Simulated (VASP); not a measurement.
# GaP in VASP: notebook, part 2 of 3

VASP 6.6.1. Earlier steps stand in the parts before.

## (3) Single point, LDA

This run uses another cell than the first one.

Input file INCAR:

```
SYSTEM = GaP
ALGO = Normal
DIPOL = 0.5 0.5 0.500
EDIFF = 1E-6
ENCUT = 400
GGA_COMPAT = .False.
IDIPOL = 3
ISIF = 2
ISMEAR = 0
LASPH = .True.
LCHARG = .False.
LDIPOL = .True.
LREAL = .False.
LWAVE = .False.
NBANDS = 16
NELM = 120
NELMDL = -8
PREC = Accurate
SIGMA = 0.02
```

Input file KPOINTS:

```
k-points
0
Gamma
  9 9 1
  0 0 0
```

Input file POSCAR:

```
GaP
1.0
    3.7830000000      0.0000000000      0.0000000000
   -1.8915000000      3.2761741025      0.0000000000
    0.0000000000      0.0000000000     28.0000000000
Ga P
1 1
Direct
    0.3333333333      0.6666666667      0.5025535714
    0.6666666667      0.3333333333      0.4974464286
```

Potentials or basis: VASP PAW LDA potentials, release 64 (Ga_d, P).

Command:

```bash
cat potpaw_LDA.64/Ga_d/POTCAR potpaw_LDA.64/P/POTCAR > POTCAR
mpirun -np 1 vasp_std > vasp.out
```

OUTCAR:

```text
SYSTEM = GaP
   EDIFF = 1E-6
   ENCUT = 400
   ISIF = 2
   ISMEAR = 0
   LASPH = .True.
   LREAL = .False.
   NELM = 120
   NELMDL = -8
   PREC = Accurate

 ion  position               nearest neighbor table
   1  0.333  0.667  0.503-   2 2.19   2 2.19   2 2.19
   2  0.667  0.333  0.497-   1 2.19   1 2.19   1 2.19

  LATTYP: Found a hexagonal cell.
 ALAT       =     3.7830000000
 C/A-ratio  =     7.4015331747

  Lattice vectors:

 A1 = (   3.7830000000,   0.0000000000,   0.0000000000)
 A2 = (  -1.8915000000,   3.2761741025,   0.0000000000)
 A3 = (   0.0000000000,   0.0000000000,  28.0000000000)

Analysis of symmetry for initial positions (statically):
=====================================================================
 Subroutine PRICEL returns:
 Original cell was already a primitive cell.

 Routine SETGRP: Setting up the symmetry group for a
 hexagonal supercell.

 Subroutine GETGRP returns: Found  6 space group operations
 (whereof  6 operations were pure point group operations)
 out of a pool of 24 trial point group operations.

The static configuration has the point symmetry C_3v.

Analysis of symmetry for dynamics (positions and initial velocities):
=====================================================================
 Subroutine PRICEL returns:
 Original cell was already a primitive cell.

 Routine SETGRP: Setting up the symmetry group for a
 hexagonal supercell.

 Subroutine GETGRP returns: Found  6 space group operations
 (whereof  6 operations were pure point group operations)
 out of a pool of 24 trial point group operations.

The dynamic configuration has the point symmetry C_3v.

 Subroutine INISYM returns: Found  6 space group operations
 (whereof  6 operations are pure point group operations),
 and found     1 'primitive' translations

----------------------------------------------------------------------------------------

                                     Primitive cell

  volume of cell :     347.0255

  direct lattice vectors                    reciprocal lattice vectors
     3.783000000  0.000000000  0.000000000     0.264340471  0.152617042  0.000000000
    -1.891500000  3.276174103  0.000000000     0.000000000  0.305234084  0.000000000
     0.000000000  0.000000000 28.000000000     0.000000000  0.000000000  0.035714286

  length of vectors
     3.783000000  3.783000000 28.000000000     0.305234084  0.305234084  0.035714286

  position of ions in fractional coordinates (direct lattice)
     0.333333333  0.666666667  0.502553571
     0.666666667  0.333333333  0.497446429

  ion indices of the primitive-cell ions
   primitive index   ion index
                 1           1
                 2           2

----------------------------------------------------------------------------------------

 KPOINTS: k-points

Automatic generation of k-mesh.
 Grid dimensions read from file:
 generate k-points for:    9    9    1

 Generating k-lattice:

[... 21 lines left out ...]
  0.333333  0.000000  0.000000      6.000000
  0.444444 -0.000000  0.000000      6.000000
  0.111111  0.111111  0.000000      6.000000
  0.222222  0.111111  0.000000     12.000000
  0.333333  0.111111  0.000000     12.000000
  0.444444  0.111111  0.000000      6.000000
  0.222222  0.222222  0.000000      6.000000
  0.333333  0.222222  0.000000     12.000000
  0.333333  0.333333  0.000000      2.000000
   k-points           NKPTS =     12   k-points in BZ     NKDIM =     12   number of bands    NBANDS=     16
   number of dos      NEDOS =    301   number of ions     NIONS =      2
   total plane-waves  NPLWV = 150528
   dimension x,y,z NGX =    28 NGY =   28 NGZ =  192
   dimension x,y,z NGXF=    56 NGYF=   56 NGZF=  384
   ions per type =               1   1
   NGX,Y,Z   is equivalent  to a cutoff of  12.30, 12.30, 11.40 a.u.
   NGXF,Y,Z  is equivalent  to a cutoff of  24.61, 24.61, 22.80 a.u.
 SYSTEM =  GaP
   PREC   = accura    normal or accurate (medium, high low for compatibility)
   ISTART =      0    job   : 0-new  1-cont  2-samecut
   ICHARG =      2    charge: 1-file 2-atom 10-const
   ISPIN  =      1    spin polarized calculation?
   LNONCOLLINEAR =      F non collinear calculations
   LSORBIT =      F    spin-orbit coupling
   LASPH  =      T    aspherical Exc in radial PAW
   ENCUT  =  400.0 eV  29.40 Ry    5.42 a.u.   6.17  6.17 45.66*2*pi/ulx,y,z
   NELM   =    120;   NELMIN=  2; NELMDL= -8     # of ELM steps
   EDIFF  = 0.1E-05   stopping-criterion for ELM
   LREAL  =      F    real-space projection
   EDIFFG = 0.1E-04   stopping-criterion for IOM
   NSW    =      0    number of steps for IOM
   IBRION =     -1    ionic relax: 0-MD 1-quasi-New 2-CG
   NFREE  =      0    steps in history (QN), initial steepest desc. (CG)
   ISIF   =      2    stress and relaxation
   ISYM   =      2    0-nonsym 1-usesym 2-fastsym
   POTIM  = 0.5000    time-step for ionic-motion
   TEBEG  =    0.0;   TEEND  =   0.0 temperature during run
   PSTRESS=    0.0 pullay stress
   NELECT =      18.0000    total number of electrons
   NUPDOWN=      -1.0000    fix difference up-down
   EMIN   =  10.00;   EMAX   =-10.00  energy-range for DOS
   EFERMI =   0.00;   METHOD = LEGACY
   ISMEAR =     0;   SIGMA  =   0.02  broadening in eV -4-tet -1-fermi 0-gaus
   EFERMI_NEDOS =   21; number of points for ismear=-14 and -15
   IALGO  =     38    algorithm
   IMIX   =      4    mixing-type and parameters
     AMIX     =   0.40;   BMIX     =  1.00
     AMIX_MAG =   1.60;   BMIX_MAG =  1.00
  volume/ion in A,a.u.               =     173.51      1170.92
  Fermi-wavevector in a.u.,A,eV,Ry     =   0.610537  1.153747  5.071643  0.372755
  Thomas-Fermi vector in A             =   1.666134
   LORBIT       =      0    0 simple, 1 ext, 2 COOP (PROOUT), +10 PAW based schemes
   GGA     = CA    functional components
   LHFCALC =     F    Hartree Fock is set to
   AEXX    =    0.0000 exact exchange contribution
   IVDW    =     0    specifies the selected vdW correction
   LEPSILON=     F    determine dielectric tensor
   LRPA    =     F    only Hartree local field effects (RPA)
 non-spin polarized calculation
 Gauss-broadening in eV      SIGMA  =   0.02
  energy-cutoff  :      400.00
  volume of cell :      347.03
 maximum number of plane-waves:      6336
 NGX is ok and might be reduce to    28
   NGX = 13   NGY = 13   NGZ = 91

 dipolmoment           0.000000      0.000000      0.000001 electrons x Angstroem

 number of electron      18.0000015 magnetization

 dipolmoment           0.000000      0.000000     -0.019509 electrons x Angstroem

 Free energy of the ion-electron system (eV)
  ---------------------------------------------------
  ext. energy  EPLUGINS =         0.00000000
  ---------------------------------------------------
  free energy    TOTEN  =        -9.27980884 eV

  energy without entropy =       -9.27980884  energy(sigma->0) =       -9.27980884

 E-fermi :  -4.2570     XC(G=0):  -1.6387

 val. band max:       -4.4029454318   @ k =   0.3333   0.3333   0.0000
 cond. band min:      -2.3832068190   @ k =   0.0000   0.0000   0.0000
 fundamental gap:      2.0197386128
 Fermi energy:        -4.2570350778

 k-point     1 :       0.0000    0.0000    0.0000
  band No.  band energies     occupation
      1     -19.3425      2.00000
      2     -19.2087      2.00000
      3     -19.2087      2.00000
      4     -19.0784      2.00000
      5     -19.0784      2.00000
      6     -15.9428      2.00000
[... 205 lines left out ...]
      3     -19.1435      2.00000
      4     -19.1006      2.00000
      5     -19.0917      2.00000
      6     -13.6180      2.00000
[... 8 lines left out ...]
     15       4.4369      0.00000
     16       4.5912      0.00000

------------------------ aborting loop because EDIFF is reached ----------------------------------------

 vacuum level on the upper side and lower side of the slab       (xc-potential included)        -0.146         0.133

  FORCE on cell =-STRESS in cart. coord.  units (eV):
  Direction    XX          YY          ZZ          XY          YZ          ZX
  --------------------------------------------------------------------------------------
  -------------------------------------------------------------------------------------
  Total        1.4899064      1.4899064     -0.0414461     -0.0000000      0.0000000      0.0000000
  in kB        6.8787294      6.8787294     -0.1913519     -0.0000000      0.0000000      0.0000000
  external PRESSURE =       4.5220357 kB  Pullay stress =       0.0000000 kB

 VOLUME and BASIS-vectors are now :
 -----------------------------------------------------------------------------
  energy-cutoff  :      400.00
  volume of cell :      347.03
      direct lattice vectors                 reciprocal lattice vectors
     3.783000000  0.000000000  0.000000000     0.264340471  0.152617042  0.000000000
    -1.891500000  3.276174103  0.000000000     0.000000000  0.305234084  0.000000000
     0.000000000  0.000000000 28.000000000     0.000000000  0.000000000  0.035714286

 POSITION                                       TOTAL-FORCE (eV/Angst)
 -----------------------------------------------------------------------------------
     -0.00000      2.18412     14.07150         0.000000     -0.000000      0.103008
      1.89150      1.09206     13.92850        -0.000000      0.000000     -0.103008
 -----------------------------------------------------------------------------------
    total drift:                                0.000001     -0.000001      0.000280

  FREE ENERGIE OF THE ION-ELECTRON SYSTEM (eV)
  ---------------------------------------------------
  free  energy   TOTEN  =        -9.2798088442 eV

  energy  without entropy=       -9.2798088442  energy(sigma->0) =       -9.27980884

 vacuum level on the upper side and lower side of the slab         0.982         1.267
```

It used 84 s of CPU time on 1 thread of Intel(R) Xeon(R) Processor (Emerald Rapids), on a shared host.

Results:

```
Free energy            : -9.2798 eV
Largest force          : 0.103 eV/Å
Band gap on the k mesh : 2.02 eV (least direct gap 2.25 eV)
```

Forces on the atoms (eV/Å):
```
Ga   0.000  0.000  0.103
P    0.000  0.000 -0.103
```

Levels at points of the mesh, in eV from the valence-band top:
```csv
k point,band 5,band 6,band 7,band 8,band 9,band 10,band 11,band 12,band 13,band 14
"(0.00, 0.00, 0.00)",-14.68,-11.54,-2.50,-0.64,-0.64,2.02,4.17,4.73,4.73,5.23
```

## (4) Single point, LDA

This run uses another cell than the first one.

Input file INCAR:

```
SYSTEM = GaP
PREC     = Accurate       ! precision mode
ENCUT    = 400            ! plane-wave cutoff, eV
EDIFF    = 1E-6           ! SCF threshold, eV
ISMEAR   = 0              ! smearing method
SIGMA    = 0.02           ! smearing width, eV
LREAL    = .FALSE.        ! projectors in reciprocal space
LASPH    = .TRUE.         ! aspherical terms in the spheres
NELM     = 120            ! most SCF steps
ALGO     = Normal         ! electronic algorithm
ISIF     = 2              ! what is computed and relaxed
LWAVE    = .FALSE.        ! write WAVECAR
LCHARG   = .FALSE.        ! write CHGCAR
LDIPOL   = .TRUE.       
IDIPOL   = 3            
DIPOL    = 0.5 0.5 0.500
GGA      = CA             ! functional
NBANDS   = 16             ! bands
GGA_COMPAT= .FALSE.      
NELMDL   = -8
```

Input file KPOINTS:

```
regular mesh
0
G
  9 9 1
  0 0 0
```

Input file POSCAR:

```
GaP
1.0
    3.8810000000      0.0000000000      0.0000000000
   -1.9405000000      3.3610445921      0.0000000000
    0.0000000000      0.0000000000     28.0000000000
Ga P
1 1
Direct
    0.3333333333      0.6666666667      0.5127500000
    0.6666666667      0.3333333333      0.4872500000
```

Command:

```bash
cat potpaw_LDA.64/Ga_d/POTCAR potpaw_LDA.64/P/POTCAR > POTCAR
mpirun -np 1 vasp_std > vasp.out
```

It took 2.1 min on 1 thread of Intel Xeon 8481C, shared host; peak memory 0.3 GiB.

The run converged. Its results:

```
Free energy            : -9.1130 eV
Largest force          : 1.129 eV/Å
Band gap on the k mesh : 1.52 eV (least direct gap 1.76 eV)
```

Forces in eV/Å, atoms in the order of the input:
```
Ga   0.000  0.000 -1.129
P    0.000  0.000  1.129
```

Levels at points of the mesh, in eV from the valence-band top:
| k point | band 6 | band 7 | band 8 | band 9 | band 10 | band 11 | band 12 | band 13 |
| --- | --- | --- | --- | --- | --- | --- | --- | --- |
| (0.00, 0.00, 0.00) | -10.75 | -2.81 | 0.00 | 0.00 | 1.85 | 3.06 | 4.81 | 5.06 |

(Part 2 of 3 ends here.)
